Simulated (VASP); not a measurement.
# Sn5As3 (P-62m) in VASP: single point with PBE

Aim: the single point of Sn5As3 with PBE.

Program: VASP 6.6.1. These are calculated values, not measurements. Logs are shortened: lines on timing, memory, paths and dates and some standing lists are left out, and cuts for length are marked.

## (1) The cell of the first run

Symmetry: P-62m, No. 189, hexagonal system. The conventional cell has a = 7.814 Å, b = 7.814 Å, c = 3.916 Å, α = 90.00°, β = 90.00°, γ = 120.00°. Sn (site symmetry m2m) has 6 As at 3.04 to 3.93 Å and 6 Sn at 3.07 to 3.92 Å within 4.0 Å. Sn (site symmetry -6) has 5 Sn at 3.10 to 3.92 Å and 6 As at 3.25 Å within 4.1 Å. Within 4.0 Å of As (site symmetry m2m) lie 10 Sn at 3.04 to 3.93 Å and 2 As at 3.92 Å.

The cell was generated, and may not be a known phase.

## (2) Single point, PBE

INCAR

```
SYSTEM = Sn5As3
  ALGO = Normal
  EDIFF = 1E-6
  ENCUT = 500
  GGA = PE
  GGA_COMPAT = .FALSE.
  ISIF = 2
  ISMEAR = 0
  LASPH = .TRUE.
  LCHARG = .TRUE.
  LELF = .TRUE.
  LREAL = .FALSE.
  LVHAR = .TRUE.
  LWAVE = .FALSE.
  NBANDS = 52
  NELM = 120
  PREC = Accurate
  SIGMA = 0.2
```

KPOINTS

```
k-points
0
G
  3 3 4
  0 0 0
```

POSCAR

```
Sn5As3
1.0
    7.8136306333      0.0000000029      0.0000000000
   -3.9068153192      6.7668026227      0.0000000000
    0.0000000000      0.0000000000      3.9161862996
Sn As
5 3
Direct
    0.2270752581      0.0000000000      0.0000000000
    0.0000000000      0.2270752581      0.0000000000
    0.7729247419      0.7729247419      0.0000000000
    0.3333333333      0.6666666667      0.0000000000
    0.6666666667      0.3333333333      0.0000000000
    0.6628174177      0.0000000000      0.5000000000
    0.0000000000      0.6628174177      0.5000000000
    0.3371825823      0.3371825823      0.5000000000
```

Potentials or basis: VASP PAW PBE potentials, release 64 (Sn_d, As).

Run with:

```bash
$ cat potpaw_PBE.64/Sn_d/POTCAR potpaw_PBE.64/As/POTCAR > POTCAR
$ mpirun -np 1 vasp_std > vasp.out
```

OUTCAR:

```text
SYSTEM = Sn5As3
   EDIFF = 1E-6
   ENCUT = 500
   GGA = PE
   ISIF = 2
   ISMEAR = 0
   LASPH = .TRUE.
   LREAL = .FALSE.
   NELM = 120
   PREC = Accurate

 ion  position               nearest neighbor table
   1  0.227  0.000  0.000-   7 3.04   7 3.04   8 3.04   8 3.04   3 3.07   2 3.07   4 3.10   5 3.10

   2  0.000  0.227  0.000-   6 3.04   6 3.04   8 3.04   8 3.04   3 3.07   1 3.07   5 3.10   4 3.10

   3  0.773  0.773  0.000-   6 3.04   6 3.04   7 3.04   7 3.04   2 3.07   1 3.07   5 3.10   4 3.10

   4  0.333  0.667  0.000-   1 3.10   2 3.10   3 3.10   7 3.25   7 3.25   6 3.25   6 3.25   8 3.25
                             8 3.25
   5  0.667  0.333  0.000-   2 3.10   1 3.10   3 3.10   6 3.25   6 3.25   7 3.25   7 3.25   8 3.25
                             8 3.25
   6  0.663  0.000  0.500-   2 3.04   2 3.04   3 3.04   3 3.04   5 3.25   5 3.25   4 3.25   4 3.25

   7  0.000  0.663  0.500-   1 3.04   1 3.04   3 3.04   3 3.04   4 3.25   4 3.25   5 3.25   5 3.25

   8  0.337  0.337  0.500-   1 3.04   1 3.04   2 3.04   2 3.04   4 3.25   4 3.25   5 3.25   5 3.25

  LATTYP: Found a hexagonal cell.
 ALAT       =     7.8136306333
 C/A-ratio  =     0.5011993123

  Lattice vectors:

 A1 = (   7.8136306333,   0.0000000029,   0.0000000000)
 A2 = (  -3.9068153192,   6.7668026227,   0.0000000000)
 A3 = (   0.0000000000,   0.0000000000,   3.9161862996)

Analysis of symmetry for initial positions (statically):
=====================================================================
 Subroutine PRICEL returns:
 Original cell was already a primitive cell.

 Routine SETGRP: Setting up the symmetry group for a
 hexagonal supercell.

 Subroutine GETGRP returns: Found 12 space group operations
 (whereof 12 operations were pure point group operations)
 out of a pool of 24 trial point group operations.

The static configuration has the point symmetry D_3h.

Analysis of symmetry for dynamics (positions and initial velocities):
=====================================================================
 Subroutine PRICEL returns:
 Original cell was already a primitive cell.

 Routine SETGRP: Setting up the symmetry group for a
 hexagonal supercell.

 Subroutine GETGRP returns: Found 12 space group operations
 (whereof 12 operations were pure point group operations)
 out of a pool of 24 trial point group operations.

The dynamic configuration has the point symmetry D_3h.

 Subroutine INISYM returns: Found 12 space group operations
 (whereof 12 operations are pure point group operations),
 and found     1 'primitive' translations

----------------------------------------------------------------------------------------

                                     Primitive cell

  volume of cell :     207.0617

  direct lattice vectors                    reciprocal lattice vectors
     7.813630633  0.000000003  0.000000000     0.127981478  0.073890141  0.000000000
    -3.906815319  6.766802623  0.000000000    -0.000000000  0.147780282  0.000000000
     0.000000000  0.000000000  3.916186300     0.000000000  0.000000000  0.255350467

  length of vectors
     7.813630633  7.813630633  3.916186300     0.147780282  0.147780282  0.255350467

  position of ions in fractional coordinates (direct lattice)
     0.227075258  0.000000000  0.000000000
     1.000000000  0.227075258  0.000000000
     0.772924742  0.772924742  0.000000000
     0.333333333  0.666666667  0.000000000
     0.666666667  0.333333333  0.000000000
     0.662817418  0.000000000  0.500000000
     1.000000000  0.662817418  0.500000000
     0.337182582  0.337182582  0.500000000

  ion indices of the primitive-cell ions
   primitive index   ion index
                 1           1
                 2           2
                 3           3
                 4           4
                 5           5
                 6           6
                 7           7
                 8           8

----------------------------------------------------------------------------------------

 KPOINTS: k-points

Automatic generation of k-mesh.
 Grid dimensions read from file:
 generate k-points for:    3    3    4

 Generating k-lattice:

  Cartesian coordinates                     Fractional coordinates (reciprocal lattice)
     0.042660493  0.024630047  0.000000000     0.333333333 -0.000000000  0.000000000
    -0.000000000  0.049260094  0.000000000     0.000000000  0.333333333  0.000000000
     0.000000000  0.000000000  0.063837617     0.000000000  0.000000000  0.250000000

  Length of vectors
     0.049260094  0.049260094  0.063837617

  Shift w.r.t. Gamma in fractional coordinates (k-lattice)
     0.000000000  0.000000000  0.000000000

 Subroutine IBZKPT returns following result:
 ===========================================

 Found      9 irreducible k-points:

 Following reciprocal coordinates:
            Coordinates               Weight
  0.000000  0.000000  0.000000      1.000000
  0.333333  0.000000  0.000000      6.000000
  0.333333  0.333333  0.000000      2.000000
  0.000000  0.000000  0.250000      2.000000
  0.333333  0.000000  0.250000     12.000000
  0.333333  0.333333  0.250000      4.000000
  0.000000  0.000000  0.500000      1.000000
  0.333333  0.000000  0.500000      6.000000
  0.333333  0.333333  0.500000      2.000000
   k-points           NKPTS =      9   k-points in BZ     NKDIM =      9   number of bands    NBANDS=     52
   number of dos      NEDOS =    301   number of ions     NIONS =      8
   total plane-waves  NPLWV = 108000
   dimension x,y,z NGX =    60 NGY =   60 NGZ =   30
   dimension x,y,z NGXF=   120 NGYF=  120 NGZF=   60
   ions per type =               5   3
   NGX,Y,Z   is equivalent  to a cutoff of  12.77, 12.77, 12.74 a.u.
   NGXF,Y,Z  is equivalent  to a cutoff of  25.53, 25.53, 25.47 a.u.
 SYSTEM =  Sn5As3
   PREC   = accura    normal or accurate (medium, high low for compatibility)
   ISTART =      0    job   : 0-new  1-cont  2-samecut
   ICHARG =      2    charge: 1-file 2-atom 10-const
   ISPIN  =      1    spin polarized calculation?
   LNONCOLLINEAR =      F non collinear calculations
   LSORBIT =      F    spin-orbit coupling
   LASPH  =      T    aspherical Exc in radial PAW
   ENCUT  =  500.0 eV  36.75 Ry    6.06 a.u.  14.25 14.25  7.14*2*pi/ulx,y,z
   NELM   =    120;   NELMIN=  2; NELMDL= -5     # of ELM steps
   EDIFF  = 0.1E-05   stopping-criterion for ELM
   LREAL  =      F    real-space projection
   EDIFFG = 0.1E-04   stopping-criterion for IOM
   NSW    =      0    number of steps for IOM
   IBRION =     -1    ionic relax: 0-MD 1-quasi-New 2-CG
   NFREE  =      0    steps in history (QN), initial steepest desc. (CG)
   ISIF   =      2    stress and relaxation
   ISYM   =      2    0-nonsym 1-usesym 2-fastsym
   POTIM  = 0.5000    time-step for ionic-motion
   TEBEG  =    0.0;   TEEND  =   0.0 temperature during run
   PSTRESS=    0.0 pullay stress
   NELECT =      85.0000    total number of electrons
   NUPDOWN=      -1.0000    fix difference up-down
   EMIN   =  10.00;   EMAX   =-10.00  energy-range for DOS
   EFERMI =   0.00;   METHOD = LEGACY
   ISMEAR =     0;   SIGMA  =   0.20  broadening in eV -4-tet -1-fermi 0-gaus
   EFERMI_NEDOS =   21; number of points for ismear=-14 and -15
   IALGO  =     38    algorithm
   IMIX   =      4    mixing-type and parameters
     AMIX     =   0.40;   BMIX     =  1.00
     AMIX_MAG =   1.60;   BMIX_MAG =  1.00
  volume/ion in A,a.u.               =      25.88       174.67
  Fermi-wavevector in a.u.,A,eV,Ry     =   1.216694  2.299218 20.141294  1.480343
  Thomas-Fermi vector in A             =   2.352039
   LORBIT       =      0    0 simple, 1 ext, 2 COOP (PROOUT), +10 PAW based schemes
   GGA     = PE    functional components
   LHFCALC =     F    Hartree Fock is set to
   AEXX    =    0.0000 exact exchange contribution
   IVDW    =     0    specifies the selected vdW correction
   LEPSILON=     F    determine dielectric tensor
   LRPA    =     F    only Hartree local field effects (RPA)
 non-spin polarized calculation
 Gauss-broadening in eV      SIGMA  =   0.20
  energy-cutoff  :      500.00
  volume of cell :      207.06
 maximum number of plane-waves:      5294
 NGX is ok and might be reduce to    60

 number of electron      84.9999994 magnetization

 Free energy of the ion-electron system (eV)
  ---------------------------------------------------
  ext. energy  EPLUGINS =         0.00000000
  ---------------------------------------------------
  free energy    TOTEN  =       -32.15857641 eV

  energy without entropy =      -32.06584589  energy(sigma->0) =      -32.11221115

 E-fermi :   6.5567     XC(G=0): -10.0728

 val. band max:        6.5168343265   @ k =   0.3333   0.3333   0.2500
 cond. band min:       6.5775539647   @ k =   0.3333   0.0000   0.2500
 fundamental gap:      0.0607196383
 Fermi energy:         6.5566633127

 k-point     1 :       0.0000    0.0000    0.0000
  band No.  band energies     occupation
      1     -15.0764      2.00000
      2     -15.0764      2.00000
      3     -15.0387      2.00000
      4     -15.0254      2.00000
      5     -15.0062      2.00000
      6     -15.0062      2.00000
[... 44 lines left out ...]
     51       9.6716      0.00000
     52      10.0766      0.00000

 k-point     2 :       0.3333    0.0000    0.0000
  band No.  band energies     occupation
      1     -15.0748      2.00000
      2     -15.0684      2.00000
      3     -15.0383      2.00000
      4     -15.0291      2.00000
      5     -15.0177      2.00000
      6     -15.0173      2.00000
[... 44 lines left out ...]
     51      10.4087      0.00000
     52      10.4874      0.00000
[... 328 lines left out ...]
     51       9.9099      0.00000
     52      10.1095      0.00000

 k-point     9 :       0.3333    0.3333    0.5000
  band No.  band energies     occupation
      1     -15.0633      2.00000
      2     -15.0633      2.00000
      3     -15.0412      2.00000
      4     -15.0220      2.00000
      5     -14.9976      2.00000
      6     -14.9958      2.00000
[... 44 lines left out ...]
     51      10.9438      0.00000
     52      11.3190      0.00000

------------------------ aborting loop because EDIFF is reached ----------------------------------------

  FORCE on cell =-STRESS in cart. coord.  units (eV):
  Direction    XX          YY          ZZ          XY          YZ          ZX
  --------------------------------------------------------------------------------------
  -------------------------------------------------------------------------------------
  Total       -0.0358466     -0.0358466     -0.0738300      0.0000000      0.0000000      0.0000000
  in kB       -0.2773694     -0.2773694     -0.5712727      0.0000000      0.0000000      0.0000000
  external PRESSURE =      -0.3753372 kB  Pullay stress =       0.0000000 kB

 VOLUME and BASIS-vectors are now :
 -----------------------------------------------------------------------------
  energy-cutoff  :      500.00
  volume of cell :      207.06
      direct lattice vectors                 reciprocal lattice vectors
     7.813630633  0.000000003  0.000000000     0.127981478  0.073890141  0.000000000
    -3.906815319  6.766802623  0.000000000    -0.000000000  0.147780282  0.000000000
     0.000000000  0.000000000  3.916186300     0.000000000  0.000000000  0.255350467

 POSITION                                       TOTAL-FORCE (eV/Angst)
 -----------------------------------------------------------------------------------
      1.77428      0.00000      0.00000         0.007398      0.000000     -0.000000
     -0.88714      1.53657      0.00000        -0.003699      0.006407      0.000000
      3.01967      5.23023      0.00000        -0.003699     -0.006407     -0.000000
     -0.00000      4.51120      0.00000        -0.000000      0.000000     -0.000000
      3.90682      2.25560      0.00000        -0.000000      0.000000     -0.000000
      5.17901      0.00000      1.95809         0.022387      0.000000     -0.000000
     -2.58951      4.48515      1.95809        -0.011194      0.019388     -0.000000
      1.31731      2.28165      1.95809        -0.011194     -0.019388     -0.000000
 -----------------------------------------------------------------------------------
    total drift:                               -0.000000     -0.000001     -0.000000

  FREE ENERGIE OF THE ION-ELECTRON SYSTEM (eV)
  ---------------------------------------------------
  free  energy   TOTEN  =       -32.1585764064 eV

  energy  without entropy=      -32.0658458851  energy(sigma->0) =      -32.11221115
```

Wall time 3.1 min (1 thread of Intel Xeon (Emerald Rapids), shared host); peak memory 0.35 GiB.

What came out:

| Property | Result |
| --- | --- |
| Free energy | -32.1586 eV |
| Pressure | 0.0 GPa |
| Largest force | 0.022 eV/Å |
| Band gap on the k mesh | zero (an odd number of electrons rules out a gap without spin polarisation) |

Forces on the atoms (eV/Å):
```
Sn   0.007  0.000  0.000
Sn  -0.004  0.006  0.000
Sn  -0.004 -0.006  0.000
Sn   0.000  0.000  0.000
Sn   0.000  0.000  0.000
As   0.022  0.000  0.000
As  -0.011  0.019  0.000
As  -0.011 -0.019  0.000
```

Levels at points of the mesh, in eV from the Fermi level:
```
           k point  band 40  band 41  band 42  band 43  band 44  band 45
(0.00, 0.00, 0.00)    -0.24    -0.24     0.03     0.03     0.22     0.99
(0.00, 0.00, 0.50)    -0.40    -0.40    -0.39     0.41     0.70     1.20
```

Caveat: the k points lie up to 0.40 Å⁻¹ apart, too coarse for converged energies and pressures of a metal; spin-orbit coupling is left out, which moves the levels of the heavy elements.

The gap in the log of VASP goes by the Fermi energy; the results here count the filled bands.